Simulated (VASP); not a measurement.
Crystal: HfS2.

```xyz
3
Lattice="3.6836 0.0000 0.0000 -1.8418 3.1901 0.0000 0.0000 0.0000 6.1954" Properties=species:S:1:pos:R:3 pbc="T T T"
Hf    0.0000    0.0000    0.0000
S     1.8418    1.0634    4.7484
S     0.0000    2.1268    1.4469
```

```yaml
Program: VASP 6.6.1
Task: relaxation of shape and atoms at fixed volume
Functional: r2SCAN
Potentials_or_basis: VASP PAW PBE potentials, release 64 (Hf_pv, S)
Cutoff: 550 eV
k_mesh: 12 × 12 × 6
Occupations: gaussian, width 0.02 eV
Spin: no spin polarisation
```

At the start: pressure -3.4 GPa; volume 24.27 Å³/atom.

Q: How do energy, volume and symmetry change on relaxing?

A: Over 7 steps the energy falls by 8.3 meV/atom; space group P-3m1 (No. 164, to 0.1 Å) before and after.

Step by step:
```csv
step,energy change (eV),largest force (eV/Å),pressure (GPa),volume (Å³)
1,0.0000,0.4422,-3.38,72.80
2,-0.0152,0.2093,-2.21,72.80
3,-0.0207,0.0571,-0.86,72.80
4,-0.0243,0.0321,-0.51,72.80
5,-0.0248,0.0145,-0.29,72.80
6,-0.0248,0.0162,-0.31,72.80
7,-0.0249,0.0025,-0.38,72.80
```

Final structure:
```
Hf S
1.0
     3.64521    0.00000    0.00000
    -1.82261    3.15684    0.00000
     0.00000    0.00000    6.32668
Hf S
1 2
Direct
  0.00000 0.00000 0.00000
  0.66667 0.33333 0.77427
  0.33333 0.66667 0.22573
```

Caveat: the PAW data sets were made with another functional, which shifts forces and pressure a little.

Time and hardware: the r2SCAN cell relaxation behind this (3 atoms in its input) needed 26 min of wall time on one MPI rank of Intel Xeon 6975P-C (Granite Rapids). Launch command: `mpirun -np 1 vasp_std > vasp.out`. The host was shared with other jobs, which can slow a run.
